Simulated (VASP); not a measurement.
# Cu (P6/mmm) in VASP: further runs, part 3 of 3

VASP 6.6.1. Earlier steps stand in the parts before.

**5. Single point, revPBE (14.00 Å³/atom)**

This run uses another cell than the first one, of 14.00 Å³/atom.

File INCAR:

```
SYSTEM = Cu
PREC     = Accurate       ! precision mode
ENCUT    = 520            ! plane-wave cutoff, eV
EDIFF    = 1E-7           ! SCF threshold, eV
ISMEAR   = -1             ! smearing method
SIGMA    = 0.1            ! smearing width, eV
LREAL    = .False.        ! projectors in reciprocal space
LASPH    = .True.         ! aspherical terms in the spheres
NELM     = 80             ! most SCF steps
ALGO     = Normal         ! electronic algorithm
ISIF     = 2              ! what is computed and relaxed
LWAVE    = .False.        ! write WAVECAR
LCHARG   = .False.        ! write CHGCAR
GGA      = RE             ! functional
NBANDS   = 24             ! bands
```

File KPOINTS:

```
regular mesh
0
Gamma
  12 12 16
  0 0 0
```

File POSCAR:

```
Cu
1.0
    4.3219916776      0.0000000000      0.0000000000
   -2.1609958388      3.7429545878      0.0000000000
    0.0000000000      0.0000000000      2.5963947080
Cu
3
Direct
    0.0000000000      1.0000000000      1.0000000000
    0.3333333333      0.6666666667      0.5000000000
    0.6666666667      0.3333333333      0.5000000000
```

Potentials or basis: VASP PAW PBE potentials, release 64 (Cu).

Launch:

```bash
> cat potpaw_PBE.64/Cu/POTCAR > POTCAR
> mpirun -np 1 vasp_std > vasp.out
```

OUTCAR:

```text
SYSTEM = Cu
   PREC = Accurate
   ENCUT = 520
   EDIFF = 1E-7
   ISMEAR = -1
   LREAL = .False.
   LASPH = .True.
   NELM = 80
   ISIF = 2
   GGA = RE

 ion  position               nearest neighbor table
   1  0.000  0.000  0.000-
   2  0.333  0.667  0.500-   3 2.50   3 2.50   3 2.50
   3  0.667  0.333  0.500-   2 2.50   2 2.50   2 2.50

  LATTYP: Found a hexagonal cell.
 ALAT       =     4.3219916776
 C/A-ratio  =     0.6007403303

  Lattice vectors:

 A1 = (   4.3219916776,   0.0000000000,   0.0000000000)
 A2 = (  -2.1609958388,   3.7429545878,   0.0000000000)
 A3 = (   0.0000000000,   0.0000000000,   2.5963947080)

Analysis of symmetry for initial positions (statically):
=====================================================================
 Subroutine PRICEL returns:
 Original cell was already a primitive cell.

 Routine SETGRP: Setting up the symmetry group for a
 hexagonal supercell.

 Subroutine GETGRP returns: Found 24 space group operations
 (whereof 24 operations were pure point group operations)
[... 155 lines left out ...]
 number of electron      32.9999997 magnetization

 Free energy of the ion-electron system (eV)
  ---------------------------------------------------
  ext. energy  EPLUGINS =         0.00000000
  ---------------------------------------------------
  free energy    TOTEN  =        -9.70256430 eV

  energy without entropy =       -9.66947519  energy(sigma->0) =       -9.68601975

 E-fermi :   5.7939     XC(G=0): -11.6581

 val. band max:        5.7905347324   @ k =   0.4167   0.0000   0.0000
 cond. band min:       5.8735762588   @ k =   0.1667   0.1667   0.0000
 fundamental gap:      0.0830415264
 Fermi energy:         5.7938615944

 k-point     1 :       0.0000    0.0000    0.0000
  band No.  band energies     occupation
      1      -2.3473      2.00000
      2       2.0278      2.00000
      3       2.7581      2.00000
      4       2.7584      2.00000
      5       2.7584      2.00000
      6       2.8130      2.00000
[... 637 lines left out ...]
     23      19.7306      0.00000
     24      21.8648      0.00000

 [... further k-points ...]
[... 5 lines left out ...]
  --------------------------------------------------------------------------------------
  -------------------------------------------------------------------------------------
  Total       -2.5905589     -2.5905589     -2.6091033      0.0000000     -0.0000000      0.0000000
  in kB      -98.8177274    -98.8177274    -99.5251098      0.0000000     -0.0000000      0.0000000
  external PRESSURE =     -99.0535215 kB  Pullay stress =       0.0000000 kB

 VOLUME and BASIS-vectors are now :
 -----------------------------------------------------------------------------
  energy-cutoff  :      520.00
  volume of cell :       42.00
      direct lattice vectors                 reciprocal lattice vectors
     4.321991678  0.000000000  0.000000000     0.231374809  0.133584308  0.000000000
    -2.160995839  3.742954588  0.000000000     0.000000000  0.267168617  0.000000000
     0.000000000  0.000000000  2.596394708     0.000000000  0.000000000  0.385149452

 POSITION                                       TOTAL-FORCE (eV/Angst)
 -----------------------------------------------------------------------------------
      0.00000      0.00000      0.00000         0.000000      0.000000      0.000000
     -0.00000      2.49530      1.29820        -0.000000      0.000000      0.000000
      2.16100      1.24765      1.29820         0.000000      0.000000      0.000000
 -----------------------------------------------------------------------------------
    total drift:                               -0.000000      0.000000      0.000000

  FREE ENERGIE OF THE ION-ELECTRON SYSTEM (eV)
  ---------------------------------------------------
  free  energy   TOTEN  =        -9.7025642995 eV

  energy  without entropy=       -9.6694751915  energy(sigma->0) =       -9.68601975
```

stdout:

```text
POSCAR found type information on POSCAR Cu
 POSCAR found :  1 types and       3 ions
 scaLAPACK will be used
 -----------------------------------------------------------------------------
|                                                                             |
|                                                                             |
|     You enforced a specific xc type in the INCAR file but a different       |
|     I HOPE YOU KNOW WHAT YOU ARE DOING!                                     |
|                                                                             |
 -----------------------------------------------------------------------------

 LDA part: xc-table for (Slater+PW92), standard interpolation
 POSCAR, INCAR and KPOINTS ok, starting setup
 FFT: planning ... GRIDC
 FFT: planning ... GRID_SOFT
 FFT: planning ... GRID
 WAVECAR not read
 entering main loop
```

It took 1.7 min on 1 thread of AMD EPYC 9R14 (Zen 4), shared host; peak memory 0.21 GiB.

What came out:

```yaml
Free_energy: -9.7026 eV
Pressure: -9.9 GPa
Band_gap_on_the_k_mesh: zero (an odd number of electrons rules out a gap without spin polarisation)
```

Caveat: the cell stands under tension; the PAW data sets were made with another functional, which shifts forces and pressure a little.

**6. Relaxation of cell and atoms, revPBE**

This run uses another cell than the first one, of 11.81 Å³/atom.

File INCAR:

```
SYSTEM = Cu
  ALGO = Normal
  EDIFF = 1E-6
  EDIFFG = -0.01
  ENCUT = 600
  GGA = RE
  IBRION = 2
  ISIF = 3
  ISMEAR = -1
  LASPH = .TRUE.
  LCHARG = .FALSE.
  LREAL = .FALSE.
  LWAVE = .FALSE.
  NELM = 100
  NSW = 80
  PREC = Accurate
  SIGMA = 0.1
```

File KPOINTS:

```
k-points
0
G
  9 9 13
  0 0 0
```

File POSCAR:

```
Cu
1.0
    4.0562702462      0.0000000000      0.0000000000
   -2.0281351231      3.5128330778      0.0000000000
    0.0000000000      0.0000000000      2.4864936609
Cu
3
Direct
    0.0000000000      0.0000000000      0.0000000000
    0.3333333333      0.6666666667      0.5000000000
    0.6666666667      0.3333333333      0.5000000000
```

Potentials or basis: VASP PAW PBE potentials, release 64 (Cu).

Launch:

```bash
> cat potpaw_PBE.64/Cu/POTCAR > POTCAR
> mpirun -np 1 vasp_std > vasp.out
```

OUTCAR:

```text
SYSTEM = Cu
   EDIFF = 1E-6
   EDIFFG = -0.01
   ENCUT = 600
   GGA = RE
   IBRION = 2
   ISIF = 3
   ISMEAR = -1
   LASPH = .TRUE.
   LREAL = .FALSE.
   NELM = 100
   NSW = 80
   PREC = Accurate

 ion  position               nearest neighbor table
   1  0.000  0.000  0.000-   2 2.65   3 2.65   2 2.65   3 2.65   2 2.65   2 2.65   3 2.65   3 2.65
                             3 2.65   3 2.65   2 2.65   2 2.65
   2  0.333  0.667  0.500-   3 2.34   3 2.34   3 2.34   1 2.65   1 2.65   1 2.65   1 2.65   1 2.65
                             1 2.65
   3  0.667  0.333  0.500-   2 2.34   2 2.34   2 2.34   1 2.65   1 2.65   1 2.65   1 2.65   1 2.65
                             1 2.65

  LATTYP: Found a hexagonal cell.
 ALAT       =     4.0562702462
 C/A-ratio  =     0.6130000000

  Lattice vectors:

 A1 = (   4.0562702462,   0.0000000000,   0.0000000000)
 A2 = (  -2.0281351231,   3.5128330778,   0.0000000000)
 A3 = (   0.0000000000,   0.0000000000,   2.4864936609)

Analysis of symmetry for initial positions (statically):
=====================================================================
 Subroutine PRICEL returns:
 Original cell was already a primitive cell.

 Routine SETGRP: Setting up the symmetry group for a
 hexagonal supercell.

 Subroutine GETGRP returns: Found 24 space group operations
[... 270 lines left out ...]
  FREE ENERGIE OF THE ION-ELECTRON SYSTEM (eV)
  ---------------------------------------------------
  free  energy   TOTEN  =        -9.8505025603 eV

  energy  without entropy=       -9.8187254026  energy(sigma->0) =       -9.83461398

[... ionic steps 4 to 8 ...]

--------------------------------------- Ionic step        9  -------------------------------------------

 number of electron      33.0000007 magnetization

------------------------ aborting loop because EDIFF is reached ----------------------------------------
[... 69 lines left out ...]
--------------------------------------- Ionic step       11  -------------------------------------------

 number of electron      33.0000006 magnetization

 Free energy of the ion-electron system (eV)
  ---------------------------------------------------
  ext. energy  EPLUGINS =         0.00000000
  ---------------------------------------------------
  free energy    TOTEN  =        -9.85155553 eV

  energy without entropy =       -9.81992709  energy(sigma->0) =       -9.83574131

 E-fermi :   6.9529     XC(G=0): -12.2604

 val. band max:        6.9453156992   @ k =   0.3333   0.1111   0.4615
 cond. band min:       7.0109183759   @ k =   0.3333   0.2222   0.2308
 fundamental gap:      0.0656026767
 Fermi energy:         6.9528987678

 k-point     1 :       0.0000    0.0000    0.0000
  band No.  band energies     occupation
      1      -1.9202      2.00000
      2       2.7167      2.00000
      3       3.5494      2.00000
      4       3.5494      2.00000
      5       3.5939      2.00000
      6       3.6070      2.00000
[... 541 lines left out ...]
     19      15.9349      0.00000
     20      15.9824      0.00000

 [... further k-points ...]
[... 5 lines left out ...]
  --------------------------------------------------------------------------------------
  -------------------------------------------------------------------------------------
  Total        0.0097252      0.0097252      0.0013691      0.0000000     -0.0000000      0.0000000
  in kB        0.4132445      0.4132445      0.0581748      0.0000000     -0.0000000      0.0000000
  external PRESSURE =       0.2948879 kB  Pullay stress =       0.0000000 kB
[... 18 lines left out ...]
  FREE ENERGIE OF THE ION-ELECTRON SYSTEM (eV)
  ---------------------------------------------------
  free  energy   TOTEN  =        -9.8515555317 eV

  energy  without entropy=       -9.8199270881  energy(sigma->0) =       -9.83574131

 reached required accuracy - stopping structural energy minimisation
```

CONTCAR:

```text
Cu
   1.00000000000000
     4.1696398877038670    0.0000000000000000   -0.0000000000000000
    -2.0848199438519335    3.6110140673582460   -0.0000000000000000
    -0.0000000000000000    0.0000000000000000    2.5042342429268478
  Cu
     3
Direct
     1.0000000000000000    1.0000000000000000    0.0000000000000000
     0.3333333332999970    0.6666666667000030    0.5000000000000000
     0.6666666667000030    0.3333333332999970    0.5000000000000000

  0.00000000E+00  0.00000000E+00  0.00000000E+00
  0.00000000E+00  0.00000000E+00  0.00000000E+00
  0.00000000E+00  0.00000000E+00  0.00000000E+00
```

It took 3.7 min on 1 thread of AMD EPYC 9R14 (Zen 4), shared host; peak memory 0.16 GiB.

Results:

| Item | Value |
| --- | --- |
| Free energy | -9.8516 eV |
| Relaxed volume | 12.57 Å³/atom |
| Relaxed cell | a = 4.170 Å, b = 4.170 Å, c = 2.504 Å, α = 90.00°, β = 90.00°, γ = 120.00° |
| Space group after relaxing (to 0.1 Å) | P6/mmm (No. 191) |
| Energy gained by relaxing | 22.1 meV/atom |
| Ionic steps | 11 |
| Pressure after relaxing | 0.0 GPa |
| Band gap on the k mesh | zero (an odd number of electrons rules out a gap without spin polarisation) |

The path:
| step | energy change (eV) | largest force (eV/Å) | pressure (GPa) | volume (Å³) |
| --- | --- | --- | --- | --- |
| 1 | 0.0000 | 0.0000 | 8.85 | 35.43 |
| 2 | -0.0533 | 0.0000 | -3.93 | 38.88 |
| 3 | -0.0652 | 0.0000 | -0.27 | 37.76 |
| 4 | -0.0652 | 0.0000 | -0.07 | 37.71 |
| 5 | -0.0661 | 0.0000 | 0.13 | 37.65 |
| 6 | -0.0662 | 0.0000 | 0.31 | 37.63 |
| 7 | -0.0662 | 0.0000 | 0.43 | 37.63 |
| 8 | -0.0662 | 0.0000 | 0.16 | 37.64 |
| 9 | -0.0662 | 0.0000 | 0.23 | 37.64 |
| 10 | -0.0662 | 0.0000 | 0.16 | 37.64 |
| 11 | -0.0663 | 0.0000 | 0.03 | 37.71 |

Final structure:
```yaml
crystal:
  lattice:
    - [4.16964, 0.00000, 0.00000]
    - [-2.08482, 3.61101, 0.00000]
    - [0.00000, 0.00000, 2.50423]
  atoms:
    - { symbol: Cu, position: [0.00000, 0.00000, 0.00000] }
    - { symbol: Cu, position: [0.33333, 0.66667, 0.50000] }
    - { symbol: Cu, position: [0.66667, 0.33333, 0.50000] }
```

Caveat: the PAW data sets were made with another functional, which shifts forces and pressure a little.

**7. Summary**

| task | cell | k mesh | cutoff (eV) | gap on the mesh (eV) | pressure (GPa) |
| --- | --- | --- | --- | --- | --- |
| single point | a = 4.106, b = 4.106, c = 2.466 Å, angles 90.0, 90.0, 120.0°, 3 atoms | 12 × 12 × 16 | 520 | none | 6.1 |
| single point | a = 4.162, b = 4.162, c = 2.500 Å, angles 90.0, 90.0, 120.0°, 3 atoms | 12 × 12 × 16 | 520 | none | 0.8 |
| single point | a = 4.217, b = 4.217, c = 2.533 Å, angles 90.0, 90.0, 120.0°, 3 atoms | 12 × 12 × 16 | 520 | none | -3.8 |
| single point | a = 4.322, b = 4.322, c = 2.596 Å, angles 90.0, 90.0, 120.0°, 3 atoms | 12 × 12 × 16 | 520 | none | -9.9 |
| relaxation of cell and atoms | relaxed from a = 4.056, b = 4.056, c = 2.486 Å, angles 90.0, 90.0, 120.0°, 3 atoms | 9 × 9 × 13 | 600 | none | 0.0 |

Alike in all rows: level revPBE; potentials or basis VASP PAW PBE potentials, release 64 (Cu); no spin polarisation; smearing fermi-dirac 0.1 eV.

Caveats: the PAW data sets were made with another functional, which shifts forces and pressure a little; the cell stands under tension (at least some runs); the cell stands under pressure (at least some runs).

Absolute energies hang on the potentials; compare differences alone.

The gap in the log of VASP goes by the Fermi energy; the results here count the filled bands.